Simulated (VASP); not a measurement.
# CaBr (P-6m2) in VASP: single point with PBEsol

Aim: the single point of CaBr with PBEsol.

Everything below comes from runs of VASP 6.6.1. Logs are shortened: lines on timing, memory, paths and dates and some standing lists are left out, and cuts for length are marked.

## Step 1: The cell of the first run

The structure is hexagonal, space group P-6m2 (No. 187). The conventional cell has a = 3.917 Å, b = 3.917 Å, c = 4.341 Å, α = 90.00°, β = 90.00°, γ = 120.00°. Within 4.1 Å of Ca (site symmetry -6m2) lie 6 Br at 3.13 Å and 6 Ca at 3.92 Å. Within 4.1 Å of Br (site symmetry -6m2) lie 6 Ca at 3.13 Å and 6 Br at 3.92 Å.

## Step 2: Single point, PBEsol

INCAR

```
SYSTEM = CaBr
PREC     = Accurate       ! precision mode
ENCUT    = 520            ! plane-wave cutoff, eV
EDIFF    = 1E-6           ! SCF threshold, eV
ISMEAR   = 0              ! smearing method
SIGMA    = 0.15           ! smearing width, eV
LREAL    = .False.        ! projectors in reciprocal space
LASPH    = .True.         ! aspherical terms in the spheres
NELM     = 80             ! most SCF steps
ALGO     = Normal         ! electronic algorithm
ISIF     = 2              ! what is computed and relaxed
LWAVE    = .False.        ! write WAVECAR
LCHARG   = .False.        ! write CHGCAR
GGA      = PS             ! functional
NBANDS   = 16             ! bands
```

KPOINTS

```
Automatic mesh
0
Gamma
  15 15 12
  0 0 0
```

POSCAR

```
CaBr
1.0
    3.9170223818      0.0000000000      0.0000000000
   -1.9585111909      3.3922408898      0.0000000000
    0.0000000000      0.0000000000      4.3410340000
Ca Br
1 1
Direct
    0.0000000000      0.0000000000      0.0000000000
    0.3333333333      0.6666666667      0.5000000000
```

Potentials or basis: VASP PAW PBE potentials, release 64 (Ca_sv, Br).

The run is started by

```bash
cat potpaw_PBE.64/Ca_sv/POTCAR potpaw_PBE.64/Br/POTCAR > POTCAR
mpirun -np 1 vasp_std > vasp.out
```

OUTCAR:

```text
SYSTEM = CaBr
   PREC = Accurate
   ENCUT = 520
   EDIFF = 1E-6
   ISMEAR = 0
   LREAL = .False.
   LASPH = .True.
   NELM = 80
   ISIF = 2
   GGA = PS

 ion  position               nearest neighbor table
   1  0.000  0.000  0.000-
   2  0.333  0.667  0.500-

  LATTYP: Found a hexagonal cell.
 ALAT       =     3.9170223818
 C/A-ratio  =     1.1082484543

  Lattice vectors:

 A1 = (   3.9170223818,   0.0000000000,   0.0000000000)
 A2 = (  -1.9585111909,   3.3922408898,   0.0000000000)
 A3 = (   0.0000000000,   0.0000000000,   4.3410340000)

Analysis of symmetry for initial positions (statically):
=====================================================================
 Subroutine PRICEL returns:
 Original cell was already a primitive cell.

 Routine SETGRP: Setting up the symmetry group for a
 hexagonal supercell.

 Subroutine GETGRP returns: Found 12 space group operations
 (whereof 12 operations were pure point group operations)
 out of a pool of 24 trial point group operations.

The static configuration has the point symmetry D_3h.

Analysis of symmetry for dynamics (positions and initial velocities):
=====================================================================
 Subroutine PRICEL returns:
 Original cell was already a primitive cell.

 Routine SETGRP: Setting up the symmetry group for a
 hexagonal supercell.

 Subroutine GETGRP returns: Found 12 space group operations
 (whereof 12 operations were pure point group operations)
 out of a pool of 24 trial point group operations.

The dynamic configuration has the point symmetry D_3h.

 Subroutine INISYM returns: Found 12 space group operations
 (whereof 12 operations are pure point group operations),
 and found     1 'primitive' translations

----------------------------------------------------------------------------------------

                                     Primitive cell

  volume of cell :      57.6814

  direct lattice vectors                    reciprocal lattice vectors
     3.917022382  0.000000000  0.000000000     0.255295963  0.147395193  0.000000000
    -1.958511191  3.392240890  0.000000000     0.000000000  0.294790386  0.000000000
     0.000000000  0.000000000  4.341034000     0.000000000  0.000000000  0.230359864

  length of vectors
     3.917022382  3.917022382  4.341034000     0.294790386  0.294790386  0.230359864

  position of ions in fractional coordinates (direct lattice)
     0.000000000  0.000000000  0.000000000
     0.333333333  0.666666667  0.500000000

  ion indices of the primitive-cell ions
   primitive index   ion index
                 1           1
                 2           2

----------------------------------------------------------------------------------------

 KPOINTS: Automatic mesh

Automatic generation of k-mesh.
 Grid dimensions read from file:
 generate k-points for:   15   15   12

 Generating k-lattice:

  Cartesian coordinates                     Fractional coordinates (reciprocal lattice)
     0.017019731  0.009826346  0.000000000     0.066666667  0.000000000  0.000000000
     0.000000000  0.019652692  0.000000000     0.000000000  0.066666667  0.000000000
     0.000000000  0.000000000  0.019196655     0.000000000  0.000000000  0.083333333

  Length of vectors
     0.019652692  0.019652692  0.019196655

  Shift w.r.t. Gamma in fractional coordinates (k-lattice)
     0.000000000  0.000000000  0.000000000

 Subroutine IBZKPT returns following result:
 ===========================================

 Found    189 irreducible k-points:

 Following reciprocal coordinates:
            Coordinates               Weight
  0.000000  0.000000  0.000000      1.000000
  0.066667  0.000000  0.000000      6.000000
  0.133333  0.000000  0.000000      6.000000
  0.200000  0.000000  0.000000      6.000000
  0.266667  0.000000  0.000000      6.000000
  0.333333  0.000000  0.000000      6.000000
[... 16 lines left out ...]
  0.333333  0.200000  0.000000     12.000000
  0.400000  0.200000  0.000000      6.000000
 [... further k-points ...]
   k-points           NKPTS =    189   k-points in BZ     NKDIM =    189   number of bands    NBANDS=     16
   number of dos      NEDOS =    301   number of ions     NIONS =      2
   total plane-waves  NPLWV =  28800
   dimension x,y,z NGX =    30 NGY =   30 NGZ =   32
   dimension x,y,z NGXF=    60 NGYF=   60 NGZF=   64
   ions per type =               1   1
   NGX,Y,Z   is equivalent  to a cutoff of  12.73, 12.73, 12.25 a.u.
   NGXF,Y,Z  is equivalent  to a cutoff of  25.47, 25.47, 24.51 a.u.
 SYSTEM =  CaBr
   PREC   = accura    normal or accurate (medium, high low for compatibility)
   ISTART =      0    job   : 0-new  1-cont  2-samecut
   ICHARG =      2    charge: 1-file 2-atom 10-const
   ISPIN  =      1    spin polarized calculation?
   LNONCOLLINEAR =      F non collinear calculations
   LSORBIT =      F    spin-orbit coupling
   LASPH  =      T    aspherical Exc in radial PAW
   ENCUT  =  520.0 eV  38.22 Ry    6.18 a.u.   7.28  7.28  8.07*2*pi/ulx,y,z
   NELM   =     80;   NELMIN=  2; NELMDL= -5     # of ELM steps
   EDIFF  = 0.1E-05   stopping-criterion for ELM
   LREAL  =      F    real-space projection
   EDIFFG = 0.1E-04   stopping-criterion for IOM
   NSW    =      0    number of steps for IOM
   IBRION =     -1    ionic relax: 0-MD 1-quasi-New 2-CG
   NFREE  =      0    steps in history (QN), initial steepest desc. (CG)
   ISIF   =      2    stress and relaxation
   ISYM   =      2    0-nonsym 1-usesym 2-fastsym
   POTIM  = 0.5000    time-step for ionic-motion
   TEBEG  =    0.0;   TEEND  =   0.0 temperature during run
   PSTRESS=    0.0 pullay stress
   NELECT =      17.0000    total number of electrons
   NUPDOWN=      -1.0000    fix difference up-down
   EMIN   =  10.00;   EMAX   =-10.00  energy-range for DOS
   EFERMI =   0.00;   METHOD = LEGACY
   ISMEAR =     0;   SIGMA  =   0.15  broadening in eV -4-tet -1-fermi 0-gaus
   EFERMI_NEDOS =   21; number of points for ismear=-14 and -15
   IALGO  =     38    algorithm
   IMIX   =      4    mixing-type and parameters
     AMIX     =   0.40;   BMIX     =  1.00
     AMIX_MAG =   1.60;   BMIX_MAG =  1.00
  volume/ion in A,a.u.               =      28.84       194.63
  Fermi-wavevector in a.u.,A,eV,Ry     =   1.089463  2.058787 16.149159  1.186930
  Thomas-Fermi vector in A             =   2.225667
   LORBIT       =      0    0 simple, 1 ext, 2 COOP (PROOUT), +10 PAW based schemes
   GGA     = PS    functional components
   LHFCALC =     F    Hartree Fock is set to
   AEXX    =    0.0000 exact exchange contribution
   IVDW    =     0    specifies the selected vdW correction
   LEPSILON=     F    determine dielectric tensor
   LRPA    =     F    only Hartree local field effects (RPA)
 non-spin polarized calculation
 Gauss-broadening in eV      SIGMA  =   0.15
  energy-cutoff  :      520.00
  volume of cell :       57.68
 maximum number of plane-waves:      1578
 NGX is ok and might be reduce to    30

 number of electron      16.9999998 magnetization

 Free energy of the ion-electron system (eV)
  ---------------------------------------------------
  ext. energy  EPLUGINS =         0.00000000
  ---------------------------------------------------
  free energy    TOTEN  =        -6.55335876 eV

  energy without entropy =       -6.51882507  energy(sigma->0) =       -6.53609191

 E-fermi :   4.5371     XC(G=0):  -8.9728

 val. band max:        4.5367160429   @ k =   0.4000   0.2000   0.5000
 cond. band min:       4.5372047033   @ k =   0.2000   0.2000   0.0833
 fundamental gap:      0.0004886604
 Fermi energy:         4.5370849044

 k-point     1 :       0.0000    0.0000    0.0000
  band No.  band energies     occupation
      1     -37.6347      2.00000
      2     -18.7811      2.00000
      3     -18.6605      2.00000
      4     -18.6605      2.00000
      5     -13.0742      2.00000
      6      -1.0112      2.00000
[... 8 lines left out ...]
     15      10.4694      0.00000
     16      11.0688      0.00000

 k-point     2 :       0.0667    0.0000    0.0000
  band No.  band energies     occupation
      1     -37.6342      2.00000
      2     -18.7803      2.00000
      3     -18.6665      2.00000
      4     -18.6618      2.00000
      5     -13.0586      2.00000
      6      -1.0094      2.00000
[... 8 lines left out ...]
     15      10.3289      0.00000
     16      11.1767      0.00000

 k-point     3 :       0.1333    0.0000    0.0000
  band No.  band energies     occupation
      1     -37.6330      2.00000
      2     -18.7777      2.00000
      3     -18.6835      2.00000
      4     -18.6653      2.00000
      5     -13.0141      2.00000
      6      -1.0038      2.00000
[... 8 lines left out ...]
     15      10.1465      0.00000
     16      11.4883      0.00000

 k-point     4 :       0.2000    0.0000    0.0000
  band No.  band energies     occupation
      1     -37.6312      2.00000
      2     -18.7740      2.00000
      3     -18.7082      2.00000
      4     -18.6704      2.00000
      5     -12.9476      2.00000
      6      -1.0738      2.00000
[... 8 lines left out ...]
     15      10.0775      0.00000
     16      11.2842      0.00000
[... 324 lines left out ...]
 k-point    22 :       0.2667    0.2000    0.0000
  band No.  band energies     occupation
      1     -37.6253      2.00000
      2     -18.7696      2.00000
      3     -18.7616      2.00000
      4     -18.7066      2.00000
      5     -12.7194      2.00000
      6      -2.0029      2.00000
[... 8 lines left out ...]
     15      10.0400      0.00000
     16      10.7010      0.00000

 k-point    23 :       0.3333    0.2000    0.0000
  band No.  band energies     occupation
      1     -37.6243      2.00000
      2     -18.7775      2.00000
      3     -18.7596      2.00000
      4     -18.7146      2.00000
      5     -12.6804      2.00000
      6      -2.1051      2.00000
[... 8 lines left out ...]
     15       9.7500      0.00000
     16      10.7127      0.00000

 k-point    24 :       0.4000    0.2000    0.0000
  band No.  band energies     occupation
      1     -37.6239      2.00000
      2     -18.7802      2.00000
      3     -18.7588      2.00000
      4     -18.7176      2.00000
      5     -12.6666      2.00000
      6      -2.1392      2.00000
[... 8 lines left out ...]
     15       9.5336      0.00000
     16      10.7259      0.00000

 [... further k-points ...]

------------------------ aborting loop because EDIFF is reached ----------------------------------------

  FORCE on cell =-STRESS in cart. coord.  units (eV):
  Direction    XX          YY          ZZ          XY          YZ          ZX
  --------------------------------------------------------------------------------------
  -------------------------------------------------------------------------------------
  Total       -0.5665346     -0.5665346     -0.4937168      0.0000000     -0.0000000     -0.0000000
  in kB      -15.7362445    -15.7362445    -13.7136353      0.0000000     -0.0000000     -0.0000000
  external PRESSURE =     -15.0620414 kB  Pullay stress =       0.0000000 kB

 VOLUME and BASIS-vectors are now :
 -----------------------------------------------------------------------------
  energy-cutoff  :      520.00
  volume of cell :       57.68
      direct lattice vectors                 reciprocal lattice vectors
     3.917022382  0.000000000  0.000000000     0.255295963  0.147395193  0.000000000
    -1.958511191  3.392240890  0.000000000     0.000000000  0.294790386  0.000000000
     0.000000000  0.000000000  4.341034000     0.000000000  0.000000000  0.230359864

 POSITION                                       TOTAL-FORCE (eV/Angst)
 -----------------------------------------------------------------------------------
      0.00000      0.00000      0.00000        -0.000000      0.000000      0.000000
     -0.00000      2.26149      2.17052         0.000000     -0.000000      0.000000
 -----------------------------------------------------------------------------------
    total drift:                                0.000000     -0.000000     -0.000000

  FREE ENERGIE OF THE ION-ELECTRON SYSTEM (eV)
  ---------------------------------------------------
  free  energy   TOTEN  =        -6.5533587605 eV

  energy  without entropy=       -6.5188250678  energy(sigma->0) =       -6.53609191
```

Wall time 69 s (1 thread of Intel Xeon Platinum 8488C (Sapphire Rapids), shared host); peak memory 0.31 GiB.

Results:

```
Free energy            : -6.5534 eV
Pressure               : -1.5 GPa
Band gap on the k mesh : zero (an odd number of electrons rules out a gap without spin polarisation)
```

Caveat: the PAW data sets were made with another functional, which shifts forces and pressure a little; an odd number of electrons without spin polarisation forces a metal; a magnetic or distorted state may lie lower.
